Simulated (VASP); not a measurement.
A run of VASP 6.6.1 is set up as follows.

File INCAR:

```
SYSTEM = ZrC
  ALGO = Normal
  EDIFF = 1E-7
  EDIFFG = -0.08
  ENCUT = 600
  GGA = PE
  GGA_COMPAT = .FALSE.
  IBRION = 2
  ISIF = 3
  ISMEAR = 0
  LASPH = .TRUE.
  LCHARG = .FALSE.
  LREAL = .FALSE.
  LWAVE = .FALSE.
  NELM = 120
  NELMIN = 4
  NSW = 36
  PREC = Accurate
  SIGMA = 0.2
```

The input KPOINTS:

```
k-points
0
G
  7 7 7
  0 0 0
```

File POSCAR:

```
ZrC
1.0
    0.0000000000      2.3194990100      2.3194990100
    2.3194990100      0.0000000000      2.3194990100
    2.3194990100      2.3194990100      0.0000000000
Zr C
1 1
Direct
    0.0000000000      0.0000000000      0.0000000000
    0.2500000000      0.2500000000      0.2500000000
```

Potentials or basis: VASP PAW PBE potentials, release 64 (Zr_sv, C).

Launch:

```sh
$ cat potpaw_PBE.64/Zr_sv/POTCAR potpaw_PBE.64/C/POTCAR > POTCAR
$ mpirun -np 1 vasp_std > vasp.out
```

Task: What does it give for the band gap on the k mesh?

Result: 0.64 eV.

Task: What does it give for the relaxed volume?

Result: 16.61 Å³/atom.

Task: Predict the relaxed cell.

Result: a = 3.608 Å, b = 3.608 Å, c = 3.608 Å, α = 60.00°, β = 60.00°, γ = 60.00°.

Task: Predict the space group after relaxing (to 0.1 Å).

Result: F-43m (No. 216).

Final structure:
```
Zr C
1.0
     0.00000    2.55148    2.55148
     2.55148    0.00000    2.55148
     2.55148    2.55148    0.00000
Zr C
1 1
Cartesian
  0.0000 0.0000 0.0000
  1.2757 1.2757 1.2757
```

Caveat: the volume moved by over 15 % at a fixed basis, so the end points are rough; an odd mesh through Γ misses points on the zone boundary, where band edges can lie.

Timing: a run of the PBE cell relaxation behind this (2 atoms in its input) took 44 s of wall time on one MPI rank of Intel Xeon 8481C. The host was shared with other jobs, which can slow a run.
